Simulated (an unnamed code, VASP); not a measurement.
## BN: VASP beside the unnamed code

Contents of INCAR:

```
SYSTEM = BN
PREC     = Accurate       ! precision mode
ENCUT    = 600            ! plane-wave cutoff, eV
EDIFF    = 1E-6           ! SCF threshold, eV
ISMEAR   = -1             ! smearing method
SIGMA    = 0.02           ! smearing width, eV
LREAL    = .FALSE.        ! projectors in reciprocal space
LASPH    = .TRUE.         ! aspherical terms in the spheres
NELM     = 120            ! most SCF steps
ALGO     = Normal         ! electronic algorithm
ISIF     = 2              ! what is computed and relaxed
LWAVE    = .FALSE.        ! write WAVECAR
LCHARG   = .FALSE.        ! write CHGCAR
GGA      = PS             ! functional
NBANDS   = 11             ! bands
GGA_COMPAT= .FALSE.
```

File KPOINTS:

```
Automatic mesh
0
G
  11 11 11
  0 0 0
```

The input POSCAR:

```
BN
1.0
    0.0000000000      1.7830713297      1.7830713297
    1.7830713297      0.0000000000      1.7830713297
    1.7830713297      1.7830713297      0.0000000000
B N
1 1
Direct
    0.0000000000      0.0000000000      0.0000000000
    0.7500000000      0.7500000000      0.7500000000
```

Input for the unnamed code:

```yaml
crystal:
  lattice:
    - [0.0, 1.7830713297, 1.7830713297]
    - [1.7830713297, 0.0, 1.7830713297]
    - [1.7830713297, 1.7830713297, 0.0]
  atoms:
    - { symbol: B, position: [0.0, 0.0, 0.0] }
    - { symbol: "N", position: [0.75, 0.75, 0.75] }
kpoints:
  mp_grid: { grid: [11, 11, 11] }
scf:
  occupations: { method: fermi_dirac, width: 0.02 }
hamiltonian:
  xc: pbesol
  pseudopotentials: { kind: all_electron, lapw: { basis_error: 0.0005 } }
output:
  forces: true
  stress: true
  eigenvalues: true
```

Change from the starting cell: functional pbesol, volume scaled by 0.96.

Alike in both runs: task single point; functional PBEsol; k mesh 11 × 11 × 11; occupations fermi-dirac, width 0.02 eV; no spin polarisation.

|  | VASP | unnamed code |
| --- | --- | --- |
| version | VASP 6.6.1 | unnamed code |
| potentials or method | VASP PAW PBE potentials, release 64 (B, N), cutoff 600 eV | all-electron LAPW, scalar-relativistic |

|  | VASP | unnamed code | unnamed code less VASP |
| --- | --- | --- | --- |
| gap on the k mesh at the Fermi level (eV) | 4.43 | 4.44 | +0.010 |
| pressure (GPa) | 14.0 | 13.6 | -0.42 |

VASP's potentials were made for PBE, not for PBEsol. The unnamed code ran all-electron here, and VASP with PAW potentials.
